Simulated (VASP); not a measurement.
# MgSi15C15 (a cell with a defect) in VASP: settings compared

MgSi15C15 (a cell with a defect) is run at these levels: PBE, r2SCAN; tasks: single point.

Everything below comes from runs of VASP 6.6.1. Logs are shortened: lines on timing, memory, paths and dates and some standing lists are left out, and cuts for length are marked.

### 1 The cell of the first run

The cell holds a defect, 31 atoms: a = 6.188 Å, b = 6.188 Å, c = 10.129 Å, α = 90.00°, β = 90.00°, γ = 120.00°.

### 2 Single point, PBE

INCAR reads:

```
  ALGO = Normal
  EDIFF = 1E-6
  ENCUT = 520
  GGA = PE
  GGA_COMPAT = False
  ISIF = 2
  ISMEAR = -1
  LASPH = True
  LCHARG = False
  LREAL = Auto
  LWAVE = False
  NBANDS = 82
  NELECT = 120.0
  NELM = 120
  PREC = Accurate
  SIGMA = 0.01
```

KPOINTS reads:

```
Automatic mesh
0
Gamma
  1 1 1
  0.25 0.25 0.25
```

POSCAR reads:

```
MgSi15C15
1.0
    6.1879230300      0.0000000600      0.0000000000
   -3.0939615600      5.3588985100      0.0000000000
    0.0000000000      0.0000000000     10.1287833600
Si Mg C
15 1 15
Direct
    0.3306961998      0.1709373631      0.9355703112
   -0.0092854345     -0.0148416693      0.7190567456
   -0.0062226377      0.0052201027      0.1847038221
    0.3329080777      0.6655401242      0.9384344261
    0.1646183461      0.7881699909      0.4291449274
    0.0095829415      0.4920143560      0.6906885804
   -0.0062427645      0.4906108962      0.1876336903
    0.8273779887      0.1615147122      0.9404039618
    0.6969812677      0.3650192207      0.4347618903
    0.4943195296     -0.0023070095      0.6864676391
    0.4884105752      0.0106620737      0.1833774042
    0.8343364488      0.6583791321      0.9449967148
    0.6218512469      0.8432805649      0.4180682763
    0.5266113417      0.5253799756      0.6900611605
    0.4871793089      0.4969034151      0.1845546433
    0.2132056366      0.3146012159      0.4462571505
    0.3360182009      0.1758844617      0.7380040361
    0.1594496397      0.3294307566      0.2443288510
   -0.0039312725     -0.0044471825     -0.0028553281
    0.3413175463      0.6684257918      0.7502199158
    0.1506503041      0.8300127317      0.2504906966
    0.0090898298      0.4870788268      0.5086082718
   -0.0007405314      0.4941437116      0.0015143971
    0.8261130845      0.1561490573      0.7484253272
    0.6615811112      0.3415061802      0.2504506129
    0.4849363079      0.0243046161      0.5001562201
    0.4919908633      0.0018964663     -0.0029920672
    0.8454110210      0.6535676954      0.7592332392
    0.6530064511      0.8401250653      0.2398054054
    0.6388696293      0.6141159336      0.5112507412
    0.4995864630      0.5007236030     -0.0015590224
```

Potentials or basis: VASP PAW PBE potentials, release 64 (Si, Mg, C).

Started as:

```sh
$ cat potpaw_PBE.64/Si/POTCAR potpaw_PBE.64/Mg/POTCAR potpaw_PBE.64/C/POTCAR > POTCAR
$ mpirun -np 1 vasp_std > vasp.out
```

OUTCAR:

```text
EDIFF = 1E-6
   ENCUT = 520
   GGA = PE
   ISIF = 2
   ISMEAR = -1
   LASPH = True
   LREAL = Auto
   NELECT = 120.0
   NELM = 120
   PREC = Accurate

 ion  position               nearest neighbor table
   1  0.331  0.171  0.936-  27 1.88  31 1.88  19 1.90  17 2.00   2 2.85  11 3.03   4 3.05  15 3.07
                            12 3.07   8 3.09  10 3.10   3 3.10   8 3.10  12 3.12  14 3.13   4 3.13
   2  0.991  0.985  0.719-  24 1.82  28 1.83  17 1.86   1 2.85  14 2.87  12 2.88   8 2.89   6 3.09
                            10 3.10   6 3.12  10 3.13  16 3.30
   3  0.994  0.005  0.185-  18 1.84  19 1.90  21 1.90  29 1.91   7 3.00   8 3.02  11 3.04  15 3.05
                            12 3.06  13 3.10   1 3.10  15 3.14  11 3.14  16 3.15
   4  0.333  0.666  0.938-  31 1.88  27 1.90  23 1.90  20 1.91  15 3.03   6 3.05   1 3.05  12 3.06
                             8 3.06  14 3.09  11 3.10   7 3.11  10 3.11   8 3.12  12 3.13   1 3.13
   5  0.165  0.788  0.429-  22 1.80  21 1.84  26 1.92  13 2.68   9 2.77   7 2.92  11 3.06   6 3.09
                            16 3.10  16 3.12
   6  0.010  0.492  0.691-  22 1.84  20 1.88  28 1.88  24 1.89   4 3.05  10 3.07   5 3.09   8 3.09
                             9 3.09   2 3.09  14 3.10  14 3.10   2 3.12  10 3.13  16 3.21
   7  0.994  0.491  0.188-  18 1.84  23 1.89  25 1.89  21 1.93   5 2.92   9 2.97   3 3.00  12 3.02
                            15 3.03  11 3.05   8 3.06   4 3.11  11 3.14  16 3.37
   8  0.827  0.162  0.940-  19 1.88  27 1.89  23 1.89  24 1.94   2 2.89   3 3.02  12 3.05  11 3.06
                             7 3.06   4 3.06   1 3.09   6 3.09   1 3.10   4 3.12  10 3.13  12 3.14
   9  0.697  0.365  0.435-  22 1.84  25 1.88  30 1.91  26 1.96   5 2.77  16 2.85   7 2.97  13 3.03
                             6 3.09  14 3.14  15 3.14  16 3.36
  10  0.494  0.998  0.686-  17 1.88  20 1.88  24 1.89  26 1.90  14 3.03   6 3.07   2 3.10   1 3.10
                            13 3.11   4 3.11   6 3.13   2 3.13   8 3.13
  11  0.488  0.011  0.183-  29 1.88  27 1.89  25 1.90  21 1.93  13 2.87  15 3.01   1 3.03   3 3.04
                             7 3.05   5 3.06   8 3.06   4 3.10   7 3.14   3 3.14
  12  0.834  0.658  0.945-  23 1.85  31 1.87  19 1.88  28 1.88   2 2.88   7 3.02   8 3.05  15 3.06
                             3 3.06   4 3.06  14 3.07   1 3.07   1 3.12   4 3.13   8 3.14
  13  0.622  0.843  0.418-  30 1.75  29 1.82  26 1.90   5 2.68  11 2.87  16 2.98  15 3.02   9 3.03
                             3 3.10  10 3.11  16 3.36
  14  0.527  0.525  0.690-  28 1.86  20 1.87  30 1.92  17 1.94   2 2.87  16 3.01  10 3.03  12 3.07
                             4 3.09   6 3.10   6 3.10   1 3.13   9 3.14
  15  0.487  0.497  0.185-  18 1.86  31 1.89  25 1.89  29 1.92  11 3.01  13 3.02   7 3.03   4 3.03
                            16 3.04   3 3.05  12 3.06   1 3.07   9 3.14   3 3.14
  16  0.213  0.315  0.446-  18 2.08  22 2.12  30 2.43   9 2.85  13 2.98  14 3.01  15 3.04   5 3.10
                             5 3.12   3 3.15   6 3.21   2 3.30  13 3.36   9 3.36   7 3.37
  17  0.336  0.176  0.738-   2 1.86  10 1.88  14 1.94   1 2.00
  18  0.159  0.329  0.244-   3 1.84   7 1.84  15 1.86  16 2.08
  19  0.996  0.996  0.997-  12 1.88   8 1.88   1 1.90   3 1.90
  20  0.341  0.668  0.750-  14 1.87   6 1.88  10 1.88   4 1.91
  21  0.151  0.830  0.250-   5 1.84   3 1.90   7 1.93  11 1.93
  22  0.009  0.487  0.509-   5 1.80   9 1.84   6 1.84  16 2.12
  23  0.999  0.494  0.002-  12 1.85   7 1.89   8 1.89   4 1.90
  24  0.826  0.156  0.748-   2 1.82  10 1.89   6 1.89   8 1.94
  25  0.662  0.342  0.250-   9 1.88  15 1.89   7 1.89  11 1.90
  26  0.485  0.024  0.500-  10 1.90  13 1.90   5 1.92   9 1.96
  27  0.492  0.002  0.997-   1 1.88   8 1.89  11 1.89   4 1.90
  28  0.845  0.654  0.759-   2 1.83  14 1.86   6 1.88  12 1.88
  29  0.653  0.840  0.240-  13 1.82  11 1.88   3 1.91  15 1.92
  30  0.639  0.614  0.511-  13 1.75   9 1.91  14 1.92  16 2.43
  31  0.500  0.501  0.998-  12 1.87   4 1.88   1 1.88  15 1.89

  LATTYP: Found a hexagonal cell.
[... 47 lines left out ...]
   TEBEG  =    0.0;   TEEND  =   0.0 temperature during run
   PSTRESS=    0.0 pullay stress
   NELECT =     120.0000    total number of electrons
   NUPDOWN=      -1.0000    fix difference up-down
   EMIN   =  10.00;   EMAX   =-10.00  energy-range for DOS
   EFERMI =   0.00;   METHOD = LEGACY
   ISMEAR =    -1;   SIGMA  =   0.01  broadening in eV -4-tet -1-fermi 0-gaus
   EFERMI_NEDOS =   21; number of points for ismear=-14 and -15
   IALGO  =     38    algorithm
   IMIX   =      4    mixing-type and parameters
     AMIX     =   0.40;   BMIX     =  1.00
     AMIX_MAG =   1.60;   BMIX_MAG =  1.00
  volume/ion in A,a.u.               =      10.83        73.12
  Fermi-wavevector in a.u.,A,eV,Ry     =   1.161652  2.195204 18.360180  1.349435
  Thomas-Fermi vector in A             =   2.298222
   LORBIT       =      0    0 simple, 1 ext, 2 COOP (PROOUT), +10 PAW based schemes
   GGA     = PE    functional components
   LHFCALC =     F    Hartree Fock is set to
   AEXX    =    0.0000 exact exchange contribution
   IVDW    =     0    specifies the selected vdW correction
   LEPSILON=     F    determine dielectric tensor
   LRPA    =     F    only Hartree local field effects (RPA)
 non-spin polarized calculation
  energy-cutoff  :      520.00
  volume of cell :      335.88
 maximum number of plane-waves:      9024
 NGX is ok and might be reduce to    48
   NGX = 23   NGY = 23   NGZ = 37

 number of electron     120.0000001 magnetization

 Free energy of the ion-electron system (eV)
  ---------------------------------------------------
  ext. energy  EPLUGINS =         0.00000000
  ---------------------------------------------------
  free energy    TOTEN  =      -242.77644861 eV

  energy without entropy =     -242.77644861  energy(sigma->0) =     -242.77644861

 E-fermi :   7.7709     XC(G=0): -11.0614

 val. band max:        7.5370779235   @ k =   0.2500   0.5000   0.2500
 cond. band min:       8.0952236468   @ k =   0.5000  -0.2500   0.2500
 fundamental gap:      0.5581457233
 Fermi energy:         7.7708919669

 k-point     1 :       0.2500    0.2500    0.2500
  band No.  band energies     occupation
      1      -6.8424      2.00000
      2      -6.2818      2.00000
      3      -5.9433      2.00000
      4      -5.7405      2.00000
      5      -5.3795      2.00000
      6      -5.2565      2.00000
[... 439 lines left out ...]
     71      12.6268      0.00000
     72      12.8881      0.00000
 [bands above 72 left out]

------------------------ aborting loop because EDIFF is reached ----------------------------------------

  FORCE on cell =-STRESS in cart. coord.  units (eV):
  Direction    XX          YY          ZZ          XY          YZ          ZX
  --------------------------------------------------------------------------------------
  -------------------------------------------------------------------------------------
  Total      -15.4655372    -27.2058726     -7.8757298     -3.1446787      1.4813333      2.6455081
  in kB      -73.7730728   -129.7763400    -37.5684839    -15.0006175      7.0661956     12.6194947
  external PRESSURE =     -80.3726323 kB  Pullay stress =       0.0000000 kB

 VOLUME and BASIS-vectors are now :
 -----------------------------------------------------------------------------
  energy-cutoff  :      520.00
  volume of cell :      335.88
      direct lattice vectors                 reciprocal lattice vectors
     6.187923030  0.000000060  0.000000000     0.161605112  0.093302757  0.000000000
    -3.093961560  5.358898510  0.000000000    -0.000000002  0.186605511  0.000000000
     0.000000000  0.000000000 10.128783360     0.000000000  0.000000000  0.098728541

 POSITION                                       TOTAL-FORCE (eV/Angst)
 -----------------------------------------------------------------------------------
      1.51745      0.91604      9.47619        -0.073975      0.019264      0.120689
      3.08242      5.27936      7.28317         0.485647      0.217779      0.632937
      6.13327      0.02797      1.87082        -0.076255     -0.014329      0.052312
      0.00085      3.56656      9.50520        -0.146523      0.110505     -0.103914
     -1.41992      4.22372      4.34672         0.936396     -0.014845      0.154736
     -1.46298      2.63665      6.99584         0.123458      0.146730     -0.092056
[... 23 lines left out ...]
      2.05323      3.29098      5.17835        -1.373734     -2.021728      0.049008
      1.54218      2.68333     10.11299         0.012931     -0.044435     -0.015558
 -----------------------------------------------------------------------------------
    total drift:                               -0.031593      0.006463      0.014092

  FREE ENERGIE OF THE ION-ELECTRON SYSTEM (eV)
  ---------------------------------------------------
  free  energy   TOTEN  =      -242.7764486063 eV

  energy  without entropy=     -242.7764486063  energy(sigma->0) =     -242.77644861
```

Run time: 8.9 min. Hardware: 1 thread of Intel Xeon 8259CL, shared host; peak memory 0.48 GiB.

Results:

* Free energy: -242.7764 eV
* Largest force: 2.445 eV/Å

Forces on the atoms (eV/Å):
```
Si  -0.074  0.019  0.121
Si   0.486  0.218  0.633
Si  -0.076 -0.014  0.052
Si  -0.147  0.111 -0.104
Si   0.936 -0.015  0.155
Si   0.123  0.147 -0.092
Si  -0.229  0.138 -0.107
Si  -0.086  0.093  0.017
Si  -0.234 -0.357  0.051
Si   0.095 -0.091 -0.122
Si   0.056  0.113  0.086
Si  -0.127  0.126 -0.124
Si   0.026 -0.206  0.097
Si  -0.046 -0.033 -0.343
Si   0.081  0.045  0.115
Mg   0.145  0.470  0.048
C   -0.129  0.099  0.091
C    0.314 -0.248 -0.090
C    0.114  0.016  0.046
C   -0.223  0.064  0.097
C    0.083 -0.061 -0.195
C   -0.175  0.757 -0.161
C    0.154  0.091 -0.062
C   -0.201  0.401 -0.076
C    0.137 -0.149 -0.181
C    0.192  0.236 -0.149
C    0.029 -0.129  0.047
C   -0.188  0.166  0.060
C    0.324  0.062  0.059
C   -1.374 -2.022  0.049
C    0.013 -0.044 -0.016
```

Caveat: the k points lie up to 0.59 Å⁻¹ apart; the cell carries a net charge on a neutralising background, which shifts energy and pressure; the cell is charged against a uniform background, so pressure and absolute levels hang on convention.

### 3 Single point, PBE

INCAR reads:

```
PREC = Accurate ; ENCUT = 520
EDIFF = 1E-6 ; ISMEAR = -1
SIGMA = 0.01 ; LREAL = Auto
LASPH = T ; NELM = 120
ALGO = Normal ; ISIF = 2
LWAVE = F ; LCHARG = F
GGA = PE ; NELECT = 120.0
NBANDS = 82 ; GGA_COMPAT = F
```

KPOINTS is that of step 2.

POSCAR reads:

```
MgSi15C15
1.0
    6.1879230300      0.0000000600      0.0000000000
   -3.0939615600      5.3588985100      0.0000000000
    0.0000000000      0.0000000000     10.1287833600
Si Mg C
15 1 15
Direct
    0.3286893185      0.1682814068      0.9358685701
   -0.0256574654     -0.0266950378      0.6896290257
   -0.0022298842      0.0071376609      0.1843114749
    0.3363500187      0.6705652240      0.9403469954
    0.1312841431      0.8002734114      0.4344048879
    0.0066022054      0.4883231124      0.6902320596
    0.0055489097      0.5018553710      0.1877847450
    0.8329184513      0.1652587651      0.9378975403
    0.7067201656      0.3320794291      0.4299947827
    0.5002142079      0.0026525918      0.6862295059
    0.4857217573      0.0079548009      0.1836441687
    0.8410832471      0.6651392899      0.9446414895
    0.6507882958      0.8728327197      0.4187865264
    0.5147270841      0.5071070042      0.7196429957
    0.4909381345      0.5013793349      0.1846563337
    0.1795709210      0.2788024417      0.4459813029
    0.3243852602      0.1627250411      0.7380295080
    0.1664487713      0.3347275539      0.2437685665
   -0.0019957708     -0.0006650620     -0.0017283418
    0.3412552067      0.6701802568      0.7483459494
    0.1548791174      0.8348655946      0.2501549209
    0.0106721820      0.4878905608      0.5075209744
    0.0019151611      0.4976170000      0.0016535056
    0.8297268112      0.1567713866      0.7499700339
    0.6679029112      0.3473209945      0.2505129106
    0.4711653978      0.0102487427      0.4999447436
    0.4980444897      0.0071167554     -0.0030660148
    0.8477715451      0.6557563915      0.7593582296
    0.6526368468      0.8396182448      0.2400856957
    0.8856414336      0.8625149251      0.5106407963
    0.5029995491      0.5025846197     -0.0030222781
```

Potentials or basis: VASP PAW PBE potentials, release 64 (Si, Mg, C).

Started as:

```sh
$ cat potpaw_PBE.64/Si/POTCAR potpaw_PBE.64/Mg/POTCAR potpaw_PBE.64/C/POTCAR > POTCAR
$ mpirun -np 1 vasp_std > vasp.out
```

It took 9.4 min on 1 thread of Intel Xeon 8259CL, shared host; peak memory 0.48 GiB.

Results (log left out):

- Free energy: -242.8289 eV
- Largest force: 2.325 eV/Å

Forces in eV/Å, atoms in the order of the input:
```
Si  -0.085  0.006  0.091
Si   0.034  0.069 -0.311
Si  -0.046 -0.059  0.157
Si  -0.187  0.024  0.066
Si   0.226  0.278  0.023
Si  -0.121 -0.153 -0.151
Si  -0.134  0.180 -0.103
Si  -0.156  0.082 -0.056
Si   0.617 -0.762  0.020
Si   0.126 -0.097 -0.080
Si  -0.031 -0.054  0.044
Si  -0.241 -0.007 -0.035
Si   0.331  0.087 -0.034
Si   0.025 -0.401  0.626
Si  -0.075  0.046  0.000
Mg  -0.387 -0.239  0.011
C   -0.228  0.006  0.107
C    0.294 -0.078 -0.066
C    0.065 -0.028 -0.029
C   -0.335  0.077 -0.077
C    0.197 -0.092 -0.185
C   -0.856 -0.266 -0.029
C    0.193 -0.039 -0.101
C   -0.167  0.161  0.054
C    0.042 -0.263 -0.089
C   -0.096 -0.199 -0.080
C   -0.002 -0.127  0.081
C   -0.297 -0.118 -0.089
C    0.238 -0.046  0.130
C    0.990  2.102  0.081
C    0.068 -0.090  0.026
```

Levels at points of the mesh, in eV from the Fermi level:
```tsv
k point	band 57	band 58	band 59	band 60	band 61	band 62	band 63	band 64
(0.25, 0.25, 0.25)	-1.40	-1.15	-0.77	-0.33	0.41	1.86	2.51	2.99
```

Caveat: the k points lie up to 0.59 Å⁻¹ apart; the cell carries a net charge on a neutralising background, which shifts energy and pressure; the cell is charged against a uniform background, so pressure and absolute levels hang on convention.

### 4 Single point, r2SCAN

POSCAR reads:

```
MgSi15C15
1.0
    6.1879230300      0.0000000600      0.0000000000
   -3.0939615600      5.3588985100      0.0000000000
    0.0000000000      0.0000000000     10.1287833600
Si Mg C
15 1 15
Direct
    0.3361007300      0.1681815800      0.9361145800
    0.0064947700     -0.0044868600      0.6884377900
    0.0000935200      0.0041973200      0.1857238800
    0.3368289900      0.6668791700      0.9371758600
    0.1637235000      0.8248932200      0.4400516200
    0.0063627400      0.5018666700      0.6865655000
    0.0004289000      0.4979237400      0.1881406200
    0.8382467100      0.1668777300      0.9375203400
    0.6745674300      0.3488430400      0.4373079800
    0.5053992100      0.0008619100      0.6881414600
    0.4987475700      0.0057360800      0.1874946700
    0.8388757400      0.6677018500      0.9369852000
    0.6101903700      0.8025417400      0.4289537700
    0.5106805400      0.5078827400      0.6863769100
    0.4926590400      0.4947091900      0.1851668200
    0.1507017800      0.2922375600      0.4459596800
    0.3426848800      0.1708695700      0.7475021800
    0.1620160300      0.3308240700      0.2400145200
    0.0014274000     -0.0017682600     -0.0012857400
    0.3400767900      0.6680311300      0.7499776600
    0.1631590700      0.8366965800      0.2515099000
   -0.0059034600      0.5096032700      0.5056930200
    0.0026109100      0.5017606600     -0.0003960300
    0.8394013500      0.1645791900      0.7475986400
    0.6664081400      0.3383597400      0.2500394700
    0.5048502200      0.0118547100      0.5019452300
    0.5018453800      0.0018777100     -0.0002721900
    0.8420768500      0.6671147300      0.7508804200
    0.6610062000      0.8331162200      0.2477215900
    0.5268115900      0.5172323900      0.5059567600
    0.5054535300      0.5024752500     -0.0019729500
```

INCAR.step1 reads:

```
  PREC = Accurate
  ENCUT = 580
  ISMEAR = -1
  SIGMA = 0.01
  LREAL = Auto
  LASPH = T
  NELM = 120
  NBANDS = 82
  GGA = PE
  ALGO = Normal
  EDIFF = 1E-5
  LWAVE = T
  LCHARG = F
  GGA_COMPAT = F
```

INCAR.step2 reads:

```
  PREC = Accurate
  ENCUT = 580
  EDIFF = 1E-6
  ISMEAR = -1
  SIGMA = 0.01
  LREAL = Auto
  LASPH = T
  NELM = 120
  ALGO = Normal
  ISIF = 2
  LWAVE = F
  LCHARG = F
  METAGGA = R2SCAN
  LMIXTAU = T
  NBANDS = 82
  ISTART = 1
  GGA_COMPAT = F
```

KPOINTS is that of step 3.

Started as:

```sh
$ cat potpaw_PBE.64/Si/POTCAR potpaw_PBE.64/Mg/POTCAR potpaw_PBE.64/C/POTCAR > POTCAR
$ cp INCAR.step1 INCAR
$ mpirun -np 1 vasp_std > vasp.out
$ cp INCAR.step2 INCAR
$ mpirun -np 1 vasp_std > vasp.out
```

Wall time 30 min (1 thread of Intel Xeon 8259CL, shared host); peak memory 0.58 GiB.

The run converged. Its results:

- Free energy: -295.0476 eV
- Pressure: -2.1 GPa
- Largest force: 0.500 eV/Å
- Band gap on the k mesh: 1.68 eV

Forces on the atoms (eV/Å):
```
Si  -0.093  0.076  0.115
Si   0.226  0.001  0.047
Si  -0.089  0.172  0.030
Si  -0.069  0.057 -0.011
Si   0.274 -0.191  0.211
Si   0.016 -0.020 -0.160
Si  -0.017 -0.026 -0.041
Si  -0.080  0.040  0.007
Si   0.440 -0.234  0.046
Si   0.083 -0.052 -0.153
Si  -0.093  0.145 -0.046
Si  -0.154  0.042 -0.065
Si   0.006  0.340 -0.031
Si   0.056 -0.068  0.195
Si  -0.187 -0.104  0.005
Mg  -0.138  0.027 -0.110
C   -0.167  0.004  0.037
C    0.281 -0.124 -0.062
C    0.076 -0.065  0.020
C   -0.151  0.085  0.010
C    0.013 -0.112  0.002
C   -0.234  0.323 -0.069
C    0.024  0.012 -0.064
C   -0.076  0.244 -0.076
C    0.092 -0.119 -0.054
C   -0.115 -0.224 -0.151
C    0.106 -0.054  0.057
C   -0.218  0.043  0.093
C    0.192 -0.012  0.100
C   -0.038 -0.154  0.094
C    0.032 -0.051  0.024
```

Stress tensor (GPa, compression positive):
```
-1.92 -0.51  1.37
-0.51 -5.18  0.80
 1.37  0.80  0.82
```

Levels at points of the mesh, in eV from the valence-band top:
```tsv
k point	band 58	band 59	band 60	band 61	band 62	band 63	band 64	band 65
(0.25, 0.25, 0.25)	-1.04	-0.77	-0.41	-0.07	1.92	2.72	3.96	4.13
```

Caveat: the k points lie up to 0.59 Å⁻¹ apart; the PAW data sets were made with another functional, which shifts forces and pressure a little.
